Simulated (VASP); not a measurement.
# TlGa (P-6m2) in VASP: notebook, part 3 of 3

VASP 6.6.1.

## Step 6: Relaxation of cell and atoms, PBE

The input, INCAR:

```
SYSTEM = TlGa
PREC = Accurate
ENCUT = 600
EDIFF = 1E-6
ISMEAR = 0
SIGMA = 0.1
LREAL = .FALSE.
LASPH = .TRUE.
NELM = 60
ALGO = Fast
ISIF = 3
LWAVE = .FALSE.
LCHARG = .FALSE.
GGA = PE
IBRION = 2
NSW = 100
EDIFFG = -0.01
```

The input, KPOINTS:

```
regular mesh
0
G
  18 18 10
  0 0 0
```

The input, POSCAR:

```
TlGa
1.0
    3.2881582544      0.0000000000      0.0000000000
   -1.6440791272      2.8476285800      0.0000000000
    0.0000000000      0.0000000000      5.4767573140
Tl Ga
1 1
Direct
    0.3333333333      0.6666666667      0.5000000000
    0.0000000000      0.0000000000      0.0000000000
```

Potentials or basis: VASP PAW PBE potentials, release 64 (Tl_d, Ga_d).

Started as:

```
cat potpaw_PBE.64/Tl_d/POTCAR potpaw_PBE.64/Ga_d/POTCAR > POTCAR
mpirun -np 1 vasp_std > vasp.out
```

OUTCAR:

```text
SYSTEM = TlGa
   PREC = Accurate
   ENCUT = 600
   EDIFF = 1E-6
   ISMEAR = 0
   LREAL = .FALSE.
   LASPH = .TRUE.
   NELM = 60
   ISIF = 3
   GGA = PE
   IBRION = 2
   NSW = 100
   EDIFFG = -0.01

 ion  position               nearest neighbor table
   1  0.333  0.667  0.500-   2 3.33   2 3.33   2 3.33   2 3.33   2 3.33   2 3.33
   2  0.000  0.000  0.000-   1 3.33   1 3.33   1 3.33   1 3.33   1 3.33   1 3.33

  LATTYP: Found a hexagonal cell.
 ALAT       =     3.2881582544
 C/A-ratio  =     1.6656002815

  Lattice vectors:

 A1 = (   3.2881582544,   0.0000000000,   0.0000000000)
 A2 = (  -1.6440791272,   2.8476285800,   0.0000000000)
 A3 = (   0.0000000000,   0.0000000000,   5.4767573140)

Analysis of symmetry for initial positions (statically):
=====================================================================
 Subroutine PRICEL returns:
 Original cell was already a primitive cell.

 Routine SETGRP: Setting up the symmetry group for a
 hexagonal supercell.

 Subroutine GETGRP returns: Found 12 space group operations
 (whereof 12 operations were pure point group operations)
 out of a pool of 24 trial point group operations.

The static configuration has the point symmetry D_3h.

Analysis of symmetry for dynamics (positions and initial velocities):
=====================================================================
 Subroutine PRICEL returns:
 Original cell was already a primitive cell.

 Routine SETGRP: Setting up the symmetry group for a
 hexagonal supercell.

 Subroutine GETGRP returns: Found 12 space group operations
 (whereof 12 operations were pure point group operations)
 out of a pool of 24 trial point group operations.

The dynamic configuration has the point symmetry D_3h.

 Subroutine INISYM returns: Found 12 space group operations
 (whereof 12 operations are pure point group operations),
 and found     1 'primitive' translations
[... 117 lines left out ...]
  Fermi-wavevector in a.u.,A,eV,Ry     =   1.305407  2.466862 23.185534  1.704089
  Thomas-Fermi vector in A             =   2.436279
   LORBIT       =      0    0 simple, 1 ext, 2 COOP (PROOUT), +10 PAW based schemes
   GGA     = PE    functional components
   LHFCALC =     F    Hartree Fock is set to
   AEXX    =    0.0000 exact exchange contribution
   IVDW    =     0    specifies the selected vdW correction
   LEPSILON=     F    determine dielectric tensor
   LRPA    =     F    only Hartree local field effects (RPA)
 conjugate gradient relaxation of ions
 non-spin polarized calculation
 RMM-DIIS sequential band-by-band and
 Gauss-broadening in eV      SIGMA  =   0.10
  energy-cutoff  :      600.00
  volume of cell :       51.28
 maximum number of plane-waves:      1761
 NGX is ok and might be reduce to    28

--------------------------------------- Ionic step        1  -------------------------------------------

 number of electron      26.0000012 magnetization

 Free energy of the ion-electron system (eV)
  ---------------------------------------------------
  ext. energy  EPLUGINS =         0.00000000
  ---------------------------------------------------
  free energy    TOTEN  =        -4.86312091 eV

  energy without entropy =       -4.85870862  energy(sigma->0) =       -4.86091476

------------------------ aborting loop because EDIFF is reached ----------------------------------------

  FORCE on cell =-STRESS in cart. coord.  units (eV):
  Direction    XX          YY          ZZ          XY          YZ          ZX
  --------------------------------------------------------------------------------------
  -------------------------------------------------------------------------------------
  Total        0.3429617      0.3429617     -0.2824861      0.0000000      0.0000000      0.0000000
  in kB       10.7151099     10.7151099     -8.8256781      0.0000000      0.0000000      0.0000000
  external PRESSURE =       4.2015139 kB  Pullay stress =       0.0000000 kB
[... 59 lines left out ...]
--------------------------------------- Ionic step        3  -------------------------------------------

 number of electron      25.9999995 magnetization

 E-fermi :   5.1068     XC(G=0):  -9.9843

 val. band max:        5.0975127781   @ k =   0.2778   0.2222   0.4000
 cond. band min:       5.1123266277   @ k =   0.2778   0.2778   0.1000
 fundamental gap:      0.0148138496
 Fermi energy:         5.1068489629

 k-point     1 :       0.0000    0.0000    0.0000
  band No.  band energies     occupation
      1      -9.7441      2.00000
      2      -9.7171      2.00000
      3      -9.7171      2.00000
      4      -9.6842      2.00000
      5      -9.6842      2.00000
      6      -6.5628      2.00000
[... 578 lines left out ...]
--------------------------------------- Ionic step        6  -------------------------------------------

 number of electron      25.9999995 magnetization

 Free energy of the ion-electron system (eV)
  ---------------------------------------------------
  ext. energy  EPLUGINS =         0.00000000
  ---------------------------------------------------
  free energy    TOTEN  =        -4.87978696 eV

  energy without entropy =       -4.87418877  energy(sigma->0) =       -4.87698787

 E-fermi :   5.3272     XC(G=0): -10.1027

 val. band max:        5.3203398762   @ k =   0.3889   0.0556   0.3000
 cond. band min:       5.3494393110   @ k =   0.2778   0.2778   0.1000
 fundamental gap:      0.0290994348
 Fermi energy:         5.3271956395

 k-point     1 :       0.0000    0.0000    0.0000
  band No.  band energies     occupation
      1      -9.5261      2.00000
      2      -9.4960      2.00000
      3      -9.4960      2.00000
      4      -9.4630      2.00000
      5      -9.4630      2.00000
      6      -6.3745      2.00000
[... 500 lines left out ...]
  FREE ENERGIE OF THE ION-ELECTRON SYSTEM (eV)
  ---------------------------------------------------
  free  energy   TOTEN  =        -4.8797869605 eV

  energy  without entropy=       -4.8741887702  energy(sigma->0) =       -4.87698787

 reached required accuracy - stopping structural energy minimisation
```

OSZICAR:

```text
N       E                     dE             d eps       ncg     rms          rms(c)
DAV:   1     0.155586033178E+03    0.15559E+03   -0.15150E+04  7888   0.237E+03
DAV:   2     0.325837629556E+01   -0.15233E+03   -0.14934E+03  7741   0.415E+02
[... 53 lines left out ...]
DAV:   1    -0.489050591966E+01   -0.10948E-01   -0.23100E-01  8230   0.505E+00    0.587E-01
RMM:   2    -0.488203626191E+01    0.84697E-02   -0.14566E-02  8018   0.135E+00    0.271E-01
RMM:   3    -0.487996466900E+01    0.20716E-02   -0.61358E-03  8750   0.767E-01    0.130E-01
RMM:   4    -0.487978371873E+01    0.18095E-03   -0.73265E-04  8042   0.300E-01    0.168E-02
RMM:   5    -0.487978450222E+01   -0.78349E-06   -0.19355E-04  9180   0.142E-01    0.159E-02
RMM:   6    -0.487978657825E+01   -0.20760E-05   -0.30191E-05  9130   0.584E-02    0.592E-03
RMM:   7    -0.487978696054E+01   -0.38228E-06   -0.60763E-06  6435   0.272E-02
   6 F= -.48797870E+01 E0= -.48769879E+01  d E =-.316982E-02
```

Run time: 37 min. Hardware: 1 thread of Intel Xeon 8259CL, shared host; peak memory 0.38 GiB.

What came out:

```yaml
Free_energy: -4.8798 eV
Relaxed_volume: 25.97 Å³/atom
Relaxed_cell: a = 3.381 Å, b = 3.381 Å, c = 5.246 Å, α = 90.00°, β = 90.00°, γ = 120.00°
Space_group_after_relaxing_to_0.1_Å: P-6m2 (No. 187)
Energy_gained_by_relaxing: 8.3 meV/atom
Ionic_steps: 6
Pressure_after_relaxing: 0.0 GPa
Band_gap_on_the_k_mesh: zero (bands 13 and 14 overlap by 5.95 eV)
```

Step by step:
| step | energy change (eV) | largest force (eV/Å) | pressure (GPa) | volume (Å³) |
| --- | --- | --- | --- | --- |
| 1 | 0.0000 | 0.0000 | 0.42 | 51.28 |
| 2 | -0.0066 | 0.0000 | 0.07 | 51.78 |
| 3 | -0.0130 | 0.0000 | -0.77 | 53.24 |
| 4 | -0.0135 | 0.0000 | -0.56 | 52.93 |
| 5 | -0.0164 | 0.0000 | -0.21 | 52.19 |
| 6 | -0.0167 | 0.0000 | 0.00 | 51.94 |

Final structure:
```
CELL_PARAMETERS angstrom
3.38108 0.00000 0.00000
-1.69054 2.92811 0.00000
0.00000 0.00000 5.24596
ATOMIC_POSITIONS crystal
Tl 0.33333 0.66667 0.50000
Ga 0.00000 0.00000 0.00000
```

Caveat: spin-orbit coupling is left out, which moves the levels of the heavy elements.

## Step 7: The runs side by side

```csv
task,cell,k mesh,cutoff (eV),gap on the mesh (eV),pressure (GPa),relaxed volume (Å³/atom)
single point,"a = 3.288, b = 3.288, c = 5.477 Å, angles 90.0, 90.0, 120.0°, 2 atoms",6 × 6 × 4,520,none,0.1,-
single point,"a = 3.652, b = 3.652, c = 5.868 Å, angles 90.0, 90.0, 120.0°, 2 atoms",6 × 6 × 4,520,none,-4.7,-
relaxation of cell and atoms,"relaxed from a = 3.652, b = 3.652, c = 5.868 Å, angles 90.0, 90.0, 120.0°, 2 atoms",6 × 6 × 4,600,none,0.0,25.78
single point,"a = 3.383, b = 3.383, c = 5.241 Å, angles 90.0, 90.0, 120.0°, 2 atoms",18 × 18 × 10,520,none,0.0,-
relaxation of cell and atoms,"relaxed from a = 3.288, b = 3.288, c = 5.477 Å, angles 90.0, 90.0, 120.0°, 2 atoms",18 × 18 × 10,600,none,0.0,25.97
```

Alike in all rows: level PBE; potentials or basis VASP PAW PBE potentials, release 64 (Tl_d, Ga_d); no spin polarisation; smearing gaussian 0.1 eV.

Caveats: some runs use coarse meshes; spin-orbit coupling is left out, which moves the levels of the heavy elements; the cell stands under tension (at least some runs); the volume moved by over 15 % at a fixed basis, so the end points are rough (at least some runs).

Absolute energies hang on the potentials; compare differences alone.

The gap in the log of VASP goes by the Fermi energy; the results here count the filled bands.